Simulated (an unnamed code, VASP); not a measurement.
# MnO2: VASP beside the unnamed code

File POSCAR:

```
MnO2
1.0
    4.3981384588      0.0000000000      0.0000000000
    0.0000000000      4.3981384588      0.0000000000
    0.0000000000      0.0000000000      2.8632217361
Mn O
2 4
Direct
    0.0000000000      0.0000000000      0.0000000000
    0.5000000000      0.5000000000      0.5000000000
    0.3051202826      0.3051202826      0.0000000000
    0.1948797174      0.8051202826      0.5000000000
    0.6948797174      0.6948797174      0.0000000000
    0.8051202826      0.1948797174      0.5000000000
```

File INCAR.step1:

```
SYSTEM = MnO2
  PREC = Accurate
  ENCUT = 660
  ISMEAR = 0
  SIGMA = 0.05
  LREAL = .FALSE.
  LASPH = .TRUE.
  NELM = 120
  NBANDS = 34
  GGA = PE
  ALGO = Normal
  EDIFF = 1E-5
  LWAVE = .TRUE.
  LCHARG = .FALSE.
  GGA_COMPAT = .FALSE.
```

File INCAR.step2:

```
SYSTEM = MnO2
  PREC = Accurate
  ENCUT = 660
  EDIFF = 1E-6
  ISMEAR = 0
  SIGMA = 0.05
  LREAL = .FALSE.
  LASPH = .TRUE.
  NELM = 120
  ALGO = Normal
  ISIF = 2
  LWAVE = .FALSE.
  LCHARG = .FALSE.
  METAGGA = R2SCAN
  LMIXTAU = .TRUE.
  NBANDS = 34
  ISTART = 1
  GGA_COMPAT = .FALSE.
```

The input KPOINTS:

```
regular mesh
0
G
  6 6 10
  0 0 0
```

Input for the unnamed code:

```yaml
crystal:
  lattice:
    - [4.3981384588, 0.0, 0.0]
    - [0.0, 4.3981384588, 0.0]
    - [0.0, 0.0, 2.8632217361]
  atoms:
    - { symbol: Mn, position: [0.0, 0.0, 0.0] }
    - { symbol: Mn, position: [0.5, 0.5, 0.5] }
    - { symbol: O, position: [0.3051202826, 0.3051202826, 0.0] }
    - { symbol: O, position: [0.1948797174, 0.8051202826, 0.5] }
    - { symbol: O, position: [0.6948797174, 0.6948797174, 0.0] }
    - { symbol: O, position: [0.8051202826, 0.1948797174, 0.5] }
basis:
  ecutwfc: 500
  ecutrho_ratio: 4
kpoints:
  mp_grid: { grid: [6, 6, 10] }
hamiltonian:
  xc: r2scan
scf:
  occupations: { method: gaussian, width: 0.05 }
output:
  forces: true
  stress: true
  eigenvalues: true
```

Alike in both runs: task single point; functional r2SCAN; k mesh 6 × 6 × 10; occupations gaussian, width 0.05 eV; no spin polarisation.

```csv
,VASP,unnamed code
version,VASP 6.6.1,unnamed code
potentials or method,"VASP PAW PBE potentials, release 64 (Mn_pv, O)","scalar-relativistic, plane waves, PAW"
plane-wave cutoff (eV),660,500
valence electrons in the cell,50,54
```

The unnamed code gave:

| Property | Result |
| --- | --- |
| gap on the k mesh at the Fermi level (eV) | none |
| pressure (GPa) | -13.1 |
| traceless stress, the component that is largest in VASP (GPa) | -2.82 |
| rms of the force components (eV/Å) | 0.130 |

Problem. Which values does VASP return?

Solution. gap on the k mesh at the Fermi level (eV): none; pressure (GPa): -12.5; traceless stress, the component that is largest in VASP (GPa): -2.60; rms of the force components (eV/Å): 0.142.

VASP's potentials were made for PBE, not for r2SCAN. Atom by atom the forces differ by 0.011 eV/Å (rms over components). A gap of «none» marks a metal or a gap that the smearing closes. VASP's potentials hold 50 valence electrons a cell and the unnamed code's 54, so a difference there can come from the potentials and not from the codes.

Time and hardware:

- unnamed code: 2.2 s of wall time on 4 threads of an AMD EPYC 9R45 (Zen 5), started by `dft run input.yaml --threads 4 --pin off --max-ram 10240MiB --backend cpu --events-out ev --progress --plain --runs-dir out`.

Each run was timed once on a host shared with other jobs, which can slow it. A run may also have computed things that aren't shown. The unnamed code was a development build. These times show the scale of the cost.
